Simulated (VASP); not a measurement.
Wanted: the native input for a VASP 6.6.1 run.

* Task: single point
* Functional: PBE
* Potentials or basis: VASP PAW PBE potentials, release 64 (Gd, N)
* Cutoff: 600 eV
* k mesh: 7 × 7 × 7
* Occupations: gaussian, width 0.05 eV
* Spin: collinear spin, ferromagnetic start
* Starting moments: [7.0, 0.0] μB
* Hubbard terms: Gd f U = 4.0 eV, J = 0.5 eV
* Dipole correction: no
* LDAUTYPE: 1
* Hund's J: 0.5
* Further INCAR settings: ALGO = Normal; EDIFF = 1e-06; NBANDS = 22

The structure of GdN lies in POSCAR:

```
GdN
1.0
    0.0000000000      2.4994985700      2.4994985700
    2.4994985700      0.0000000000      2.4994985700
    2.4994985700      2.4994985700      0.0000000000
Gd N
1 1
Direct
    0.5000000000      0.5000000000      0.5000000000
    0.0000000000      0.0000000000      0.0000000000
```

The input as run:

INCAR

```
PREC = Accurate ; ENCUT = 600
EDIFF = 1E-6 ; ISMEAR = 0
SIGMA = 0.05 ; LREAL = F
LASPH = T ; NELM = 200
ALGO = Normal ; ISIF = 2
LWAVE = F ; LCHARG = T
ISPIN = 2 ; MAGMOM = 7 0
LORBIT = 11 ; LMAXMIX = 6
LDAU = T ; LDAUTYPE = 1
LDAUL = 3 -1 ; LDAUU = 4 0
LDAUJ = 0.5 0 ; LDAUPRINT = 1
GGA = PE ; LELF = T
LVHAR = T ; NBANDS = 22
GGA_COMPAT = F
```

KPOINTS

```
regular mesh
0
Gamma
  7 7 7
```

Potentials or basis: VASP PAW PBE potentials, release 64 (Gd, N).

The run is started by

```sh
$ cat potpaw_PBE.64/Gd/POTCAR potpaw_PBE.64/N/POTCAR > POTCAR
$ mpirun -np 1 vasp_std > vasp.out
```

Results of the run:

The pressure is -0.2 GPa. The band gap on the k mesh is zero (filled and empty bands overlap) and the net moment is 7.00 μB per cell. The site moments are Gd +6.86; N -0.11 μB. The valence electrons inside the program's atomic spheres are Gd 15.21; N 3.62.

Caveat: spin-orbit coupling is left out, which moves the levels of the heavy elements; a cell with one magnetic atom can't hold antiferromagnetic order, which such compounds often take.

Wall time 57 s on 1 thread of Intel Xeon 8481C, with other jobs on the host, peak memory 0.2 GiB.
